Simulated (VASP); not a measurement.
# TiAsSe3 (Pm-3m) in VASP: single point with PBE

Aim: the single point of TiAsSe3 with PBE.

Everything below comes from runs of VASP 6.6.1. Logs are shortened: lines on timing, memory, paths and dates and some standing lists are left out, and cuts for length are marked.

## Step 1: The cell of the first run

Symmetry: Pm-3m, No. 221, cubic system. Conventional cell: a = 4.984 Å, b = 4.984 Å, c = 4.984 Å, α = 90.00°, β = 90.00°, γ = 90.00°. Within 4.6 Å of Ti (site symmetry m-3m) lie 12 Se at 3.52 Å and 8 As at 4.32 Å. Within 3.3 Å of As (site symmetry m-3m) lie 6 Se at 2.49 Å. Se (site symmetry 4/mmm) has 2 As at 2.49 Å within 3.3 Å.

The cell was generated, and may not be a known phase.

## Step 2: Single point, PBE, collinear spin

The input, INCAR:

```
ALGO = Normal
EDIFF = 1E-6
ENCUT = 520
GGA = PE
ISIF = 2
ISMEAR = 0
ISPIN = 2
LASPH = True
LCHARG = True
LELF = True
LMAXMIX = 4
LORBIT = 11
LREAL = False
LVHAR = True
LWAVE = False
MAGMOM = 2.02 0 0 0 0
NBANDS = 30
NELM = 150
PREC = Accurate
SIGMA = 0.1
```

The input, KPOINTS:

```
k-points
0
Gamma
  8 8 8
```

The input, POSCAR:

```
TiAsSe3
1.0
    4.9837404883      0.0000000000      0.0000000000
    0.0000000000      4.9837404883      0.0000000000
    0.0000000000      0.0000000000      4.9837404883
Ti As Se
1 1 3
Direct
    0.0000000000      0.0000000000      0.0000000000
    0.5000000000      0.5000000000      0.5000000000
    0.5000000000      0.0000000000      0.5000000000
    0.0000000000      0.5000000000      0.5000000000
    0.5000000000      0.5000000000      0.0000000000
```

Potentials or basis: VASP PAW PBE potentials, release 64 (Ti_sv, As, Se).

The run is started by

```bash
cat potpaw_PBE.64/Ti_sv/POTCAR potpaw_PBE.64/As/POTCAR potpaw_PBE.64/Se/POTCAR > POTCAR
mpirun -np 1 vasp_std > vasp.out
```

OUTCAR:

```text
EDIFF = 1E-6
   ENCUT = 520
   GGA = PE
   ISIF = 2
   ISMEAR = 0
   ISPIN = 2
   LASPH = True
   LORBIT = 11
   LREAL = False
   NELM = 150
   PREC = Accurate

 ion  position               nearest neighbor table
   1  0.000  0.000  0.000-
   2  0.500  0.500  0.500-   3 2.49   4 2.49   5 2.49   5 2.49   3 2.49   4 2.49
   3  0.500  0.000  0.500-   2 2.49   2 2.49
   4  0.000  0.500  0.500-   2 2.49   2 2.49
   5  0.500  0.500  0.000-   2 2.49   2 2.49

  LATTYP: Found a simple cubic cell.
 ALAT       =     4.9837404883

  Lattice vectors:

 A1 = (   4.9837404883,   0.0000000000,   0.0000000000)
 A2 = (   0.0000000000,   4.9837404883,   0.0000000000)
 A3 = (   0.0000000000,   0.0000000000,   4.9837404883)

Analysis of symmetry for initial positions (statically):
=====================================================================
 Subroutine PRICEL returns:
 Original cell was already a primitive cell.

 Routine SETGRP: Setting up the symmetry group for a
 simple cubic supercell.

 Subroutine GETGRP returns: Found 48 space group operations
 (whereof 48 operations were pure point group operations)
 out of a pool of 48 trial point group operations.

The static configuration has the point symmetry O_h .

Analysis of symmetry for dynamics (positions and initial velocities):
=====================================================================
 Subroutine PRICEL returns:
 Original cell was already a primitive cell.

 Routine SETGRP: Setting up the symmetry group for a
 simple cubic supercell.

 Subroutine GETGRP returns: Found 48 space group operations
 (whereof 48 operations were pure point group operations)
 out of a pool of 48 trial point group operations.

The dynamic configuration has the point symmetry O_h .

Analysis of structural, dynamic, and magnetic symmetry:
=====================================================================
 Subroutine PRICEL returns:
 Original cell was already a primitive cell.

 Routine SETGRP: Setting up the symmetry group for a
 simple cubic supercell.

 Subroutine GETGRP returns: Found 48 space group operations
 (whereof 48 operations were pure point group operations)
 out of a pool of 48 trial point group operations.

The overall configuration has the point symmetry O_h .

 Subroutine INISYM returns: Found 48 space group operations
 (whereof 48 operations are pure point group operations),
 and found     1 'primitive' translations

----------------------------------------------------------------------------------------

                                     Primitive cell

  volume of cell :     123.7845

  direct lattice vectors                    reciprocal lattice vectors
     4.983740488  0.000000000  0.000000000     0.200652502  0.000000000  0.000000000
     0.000000000  4.983740488  0.000000000     0.000000000  0.200652502  0.000000000
     0.000000000  0.000000000  4.983740488     0.000000000  0.000000000  0.200652502

  length of vectors
     4.983740488  4.983740488  4.983740488     0.200652502  0.200652502  0.200652502

  position of ions in fractional coordinates (direct lattice)
     0.000000000  0.000000000  0.000000000
     0.500000000  0.500000000  0.500000000
     0.500000000  0.000000000  0.500000000
     0.000000000  0.500000000  0.500000000
     0.500000000  0.500000000  0.000000000

  ion indices of the primitive-cell ions
   primitive index   ion index
                 1           1
                 2           2
                 3           3
                 4           4
                 5           5

----------------------------------------------------------------------------------------

 KPOINTS: k-points

Automatic generation of k-mesh.
 Grid dimensions read from file:
 generate k-points for:    8    8    8

 Generating k-lattice:

  Cartesian coordinates                     Fractional coordinates (reciprocal lattice)
     0.025081563  0.000000000  0.000000000     0.125000000  0.000000000  0.000000000
     0.000000000  0.025081563  0.000000000     0.000000000  0.125000000  0.000000000
     0.000000000  0.000000000  0.025081563     0.000000000  0.000000000  0.125000000

  Length of vectors
     0.025081563  0.025081563  0.025081563

  Shift w.r.t. Gamma in fractional coordinates (k-lattice)
     0.000000000  0.000000000  0.000000000

 Subroutine IBZKPT returns following result:
 ===========================================

 Found     35 irreducible k-points:

 Following reciprocal coordinates:
            Coordinates               Weight
  0.000000  0.000000  0.000000      1.000000
  0.125000  0.000000  0.000000      6.000000
  0.250000  0.000000  0.000000      6.000000
  0.375000  0.000000  0.000000      6.000000
  0.500000  0.000000  0.000000      3.000000
  0.125000  0.125000  0.000000     12.000000
[... 16 lines left out ...]
  0.375000  0.375000  0.125000     24.000000
  0.500000  0.375000  0.125000     24.000000
 [... further k-points ...]
   k-points           NKPTS =     35   k-points in BZ     NKDIM =     35   number of bands    NBANDS=     30
   number of dos      NEDOS =    301   number of ions     NIONS =      5
   total plane-waves  NPLWV =  64000
   dimension x,y,z NGX =    40 NGY =   40 NGZ =   40
   dimension x,y,z NGXF=    80 NGYF=   80 NGZF=   80
   ions per type =               1   1   3
   NGX,Y,Z   is equivalent  to a cutoff of  13.34, 13.34, 13.34 a.u.
   NGXF,Y,Z  is equivalent  to a cutoff of  26.69, 26.69, 26.69 a.u.
 SYSTEM =  unknown system
   PREC   = accura    normal or accurate (medium, high low for compatibility)
   ISTART =      0    job   : 0-new  1-cont  2-samecut
   ICHARG =      2    charge: 1-file 2-atom 10-const
   ISPIN  =      2    spin polarized calculation?
   LNONCOLLINEAR =      F non collinear calculations
   LSORBIT =      F    spin-orbit coupling
   LASPH  =      T    aspherical Exc in radial PAW
   ENCUT  =  520.0 eV  38.22 Ry    6.18 a.u.   9.27  9.27  9.27*2*pi/ulx,y,z
   NELM   =    150;   NELMIN=  2; NELMDL= -5     # of ELM steps
   EDIFF  = 0.1E-05   stopping-criterion for ELM
   LREAL  =      F    real-space projection
   EDIFFG = 0.1E-04   stopping-criterion for IOM
   NSW    =      0    number of steps for IOM
   IBRION =     -1    ionic relax: 0-MD 1-quasi-New 2-CG
   NFREE  =      0    steps in history (QN), initial steepest desc. (CG)
   ISIF   =      2    stress and relaxation
   ISYM   =      2    0-nonsym 1-usesym 2-fastsym
   POTIM  = 0.5000    time-step for ionic-motion
   TEBEG  =    0.0;   TEEND  =   0.0 temperature during run
   PSTRESS=    0.0 pullay stress
   NELECT =      35.0000    total number of electrons
   NUPDOWN=      -1.0000    fix difference up-down
   EMIN   =  10.00;   EMAX   =-10.00  energy-range for DOS
   EFERMI =   0.00;   METHOD = LEGACY
   ISMEAR =     0;   SIGMA  =   0.10  broadening in eV -4-tet -1-fermi 0-gaus
   EFERMI_NEDOS =   21; number of points for ismear=-14 and -15
   IALGO  =     38    algorithm
   IMIX   =      4    mixing-type and parameters
     AMIX     =   0.40;   BMIX     =  1.00
     AMIX_MAG =   1.60;   BMIX_MAG =  1.00
  volume/ion in A,a.u.               =      24.76       167.07
  Fermi-wavevector in a.u.,A,eV,Ry     =   1.074506  2.030522 15.708779  1.154563
  Thomas-Fermi vector in A             =   2.210336
   LORBIT       =     11    0 simple, 1 ext, 2 COOP (PROOUT), +10 PAW based schemes
   GGA     = PE    functional components
   LHFCALC =     F    Hartree Fock is set to
   AEXX    =    0.0000 exact exchange contribution
   IVDW    =     0    specifies the selected vdW correction
   LEPSILON=     F    determine dielectric tensor
   LRPA    =     F    only Hartree local field effects (RPA)
 spin polarized calculation
 Gauss-broadening in eV      SIGMA  =   0.10
  energy-cutoff  :      520.00
  volume of cell :      123.78
 maximum number of plane-waves:      3362
 NGX is ok and might be reduce to    40

 number of electron      34.9999987 magnetization      -0.0001071

 number of electron      34.9999987 magnetization       0.0002197

 Free energy of the ion-electron system (eV)
  ---------------------------------------------------
  ext. energy  EPLUGINS =         0.00000000
  ---------------------------------------------------
  free energy    TOTEN  =       -20.59508526 eV

  energy without entropy =      -20.53516309  energy(sigma->0) =      -20.56512417

 E-fermi :   4.1866     XC(G=0):  -9.4642

 val. band max:        4.1829438053   @ k =   0.2500   0.2500   0.0000
 cond. band min:       4.1869898950   @ k =   0.5000   0.3750   0.3750
 fundamental gap:      0.0040460897
 Fermi energy:         4.1866333744

 spin component 1

 k-point     1 :       0.0000    0.0000    0.0000
  band No.  band energies     occupation
      1     -54.1943      1.00000
      2     -30.4299      1.00000
      3     -30.4299      1.00000
      4     -30.4299      1.00000
      5     -11.3766      1.00000
      6      -8.0118      1.00000
[... 757 lines left out ...]
     28      10.1125      0.00000
     29      10.4347      0.00000

 [... further k-points ...]

 spin component 2

 k-point     1 :       0.0000    0.0000    0.0000
  band No.  band energies     occupation
      1     -54.1941      1.00000
      2     -30.4297      1.00000
      3     -30.4297      1.00000
      4     -30.4297      1.00000
      5     -11.3766      1.00000
      6      -8.0118      1.00000
[... 757 lines left out ...]
     28      10.1126      0.00000
     29      10.4347      0.00000

 [... further k-points ...]

 [bands above 29 left out]

------------------------ aborting loop because EDIFF is reached ----------------------------------------

  FORCE on cell =-STRESS in cart. coord.  units (eV):
  Direction    XX          YY          ZZ          XY          YZ          ZX
  --------------------------------------------------------------------------------------
  -------------------------------------------------------------------------------------
  Total       -0.7724517     -0.7724517     -0.7724517      0.0000000     -0.0000000      0.0000000
  in kB       -9.9980583     -9.9980583     -9.9980583      0.0000000     -0.0000000      0.0000000
  external PRESSURE =      -9.9980583 kB  Pullay stress =       0.0000000 kB

 VOLUME and BASIS-vectors are now :
 -----------------------------------------------------------------------------
  energy-cutoff  :      520.00
  volume of cell :      123.78
      direct lattice vectors                 reciprocal lattice vectors
     4.983740488  0.000000000  0.000000000     0.200652502  0.000000000  0.000000000
     0.000000000  4.983740488  0.000000000     0.000000000  0.200652502  0.000000000
     0.000000000  0.000000000  4.983740488     0.000000000  0.000000000  0.200652502

 POSITION                                       TOTAL-FORCE (eV/Angst)
 -----------------------------------------------------------------------------------
      0.00000      0.00000      0.00000         0.000000      0.000000      0.000000
      2.49187      2.49187      2.49187         0.000000      0.000000      0.000000
      2.49187      0.00000      2.49187         0.000000      0.000000      0.000000
      0.00000      2.49187      2.49187         0.000000      0.000000      0.000000
      2.49187      2.49187      0.00000         0.000000      0.000000      0.000000
 -----------------------------------------------------------------------------------
    total drift:                                0.000000     -0.000000     -0.000000

  FREE ENERGIE OF THE ION-ELECTRON SYSTEM (eV)
  ---------------------------------------------------
  free  energy   TOTEN  =       -20.5950852575 eV

  energy  without entropy=      -20.5351630900  energy(sigma->0) =      -20.56512417

 total charge

# of ion       s       p       d       tot
------------------------------------------
    1        2.076   5.969   1.809   9.853
    2        1.330   1.268   0.118   2.716
    3        1.488   2.258   0.042   3.788
    4        1.488   2.258   0.042   3.788
    5        1.488   2.258   0.042   3.788
--------------------------------------------------
tot          7.869  14.012   2.053  23.933

 magnetization (x)

# of ion       s       p       d       tot
------------------------------------------
    1        0.000   0.000   0.001   0.001
    2       -0.000   0.000  -0.000   0.000
    3        0.000  -0.000   0.000  -0.000
    4        0.000  -0.000   0.000  -0.000
    5        0.000  -0.000   0.000  -0.000
--------------------------------------------------
tot          0.000  -0.000   0.001   0.001
```

Run time: 6.5 min. Hardware: 1 thread of AMD EPYC 7R13 (Zen 3), shared host; peak memory 0.39 GiB.

Results:

```
Free energy                                           : -20.5951 eV
Pressure                                              : -1.0 GPa
Net moment                                            : 0.00 μB per cell
Valence electrons inside the program's atomic spheres : Ti 9.85; As 2.72; Se 3.79
```

Levels at points of the mesh, in eV from the Fermi level:
Spin up:
```tsv
k point	band 15	band 16	band 17	band 18	band 19	band 20
(0.00, 0.00, 0.00)	-1.29	-1.29	-1.29	-0.18	-0.18	-0.08
(0.50, 0.00, 0.00)	-1.60	-1.60	-0.51	-0.19	-0.03	0.47
(0.50, 0.50, 0.00)	-1.57	-0.40	-0.24	0.08	0.42	0.42
(0.50, 0.50, 0.50)	-0.04	-0.04	0.06	0.06	0.06	0.14
```
Spin down:
```tsv
k point	band 14	band 15	band 16	band 17	band 18	band 19	band 20	band 21
(0.00, 0.00, 0.00)	-1.33	-1.29	-1.29	-1.29	-0.18	-0.18	-0.08	-0.08
(0.50, 0.00, 0.00)	-2.29	-1.60	-1.60	-0.51	-0.19	-0.03	0.47	0.67
(0.50, 0.50, 0.00)	-2.54	-1.57	-0.40	-0.24	0.08	0.42	0.42	0.66
(0.50, 0.50, 0.50)	-0.04	-0.04	-0.04	0.07	0.07	0.07	0.14	0.14
```
